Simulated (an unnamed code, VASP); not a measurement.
# One calculation of Cu, two programs

Contents of INCAR:

```
PREC = Accurate
ENCUT = 520
EDIFF = 1E-6
ISMEAR = 0
SIGMA = 0.15
LREAL = False
LASPH = True
NELM = 80
ALGO = Fast
ISIF = 2
LWAVE = False
LCHARG = True
GGA = PS
LELF = True
LVHAR = True
NBANDS = 18
```

The input KPOINTS:

```
Automatic mesh
0
Gamma
  24 24 12
```

File POSCAR:

```
Cu
1.0
    2.6229616989      0.0000000000      0.0000000000
   -1.3114808494      2.2715514644      0.0000000000
    0.0000000000      0.0000000000      3.9525409840
Cu
2
Direct
    0.3333333333      0.6666666667      0.2500000000
    0.6666666667      0.3333333333      0.7500000000
```

Input for the unnamed code:

```yaml
crystal:
  lattice:
    - [2.6229616989, 0.0, 0.0]
    - [-1.3114808494, 2.2715514644, 0.0]
    - [0.0, 0.0, 3.952540984]
  atoms:
    - { symbol: Cu, position: [0.3333333333, 0.6666666667, 0.25] }
    - { symbol: Cu, position: [0.6666666667, 0.3333333333, 0.75] }
basis:
  ecutwfc: 520.0
kpoints:
  mp_grid: { grid: [24, 24, 12] }
hamiltonian:
  xc: pbesol
  pseudopotentials: { kind: paw }
scf:
  occupations: { method: gaussian, width: 0.15 }
output:
  forces: true
  stress: true
  eigenvalues: true
```

Alike in both runs: task single point; functional PBEsol; k mesh 24 × 24 × 12; occupations gaussian, width 0.15 eV; no spin polarisation.

```csv
,VASP,unnamed code
version,VASP 6.6.1,unnamed code
potentials or method,"VASP PAW PBE potentials, release 64 (Cu)","scalar-relativistic, plane waves, PAW"
plane-wave cutoff (eV),520,520
valence electrons in the cell,22,38
```

|  | VASP | unnamed code | unnamed code less VASP |
| --- | --- | --- | --- |
| gap on the k mesh at the Fermi level (eV) | none | none | - |
| pressure (GPa) | -4.4 | -4.8 | -0.43 |
| traceless stress, the component that is largest in VASP (GPa) | 8.66 | 8.73 | +0.066 |

VASP's potentials were made for PBE, not for PBEsol. A gap of «none» marks a metal or a gap that the smearing closes. The functional is the same, so the differences come from potentials, cutoffs and numerics. VASP's potentials hold 22 valence electrons a cell and the unnamed code's 38, so a difference there can come from the potentials and not from the codes.

Cost of the runs:

|  | unnamed code | VASP |
| --- | --- | --- |
| wall time | 29 s | not given |
| run on | 1 thread | 1 core |
| processor | Arm Neoverse N1 | Intel Xeon Platinum 8488C (Sapphire Rapids) |
| launch command | `dft run input.yaml --threads 1 --pin off --max-ram 2048MiB --backend cpu --events-out ev --progress --plain --runs-dir out` | `mpirun -np 1 vasp_std > vasp.out` |

Each run was timed once on a shared host, so it is rough. A time includes anything else that the run computed. The unnamed code was a development build.
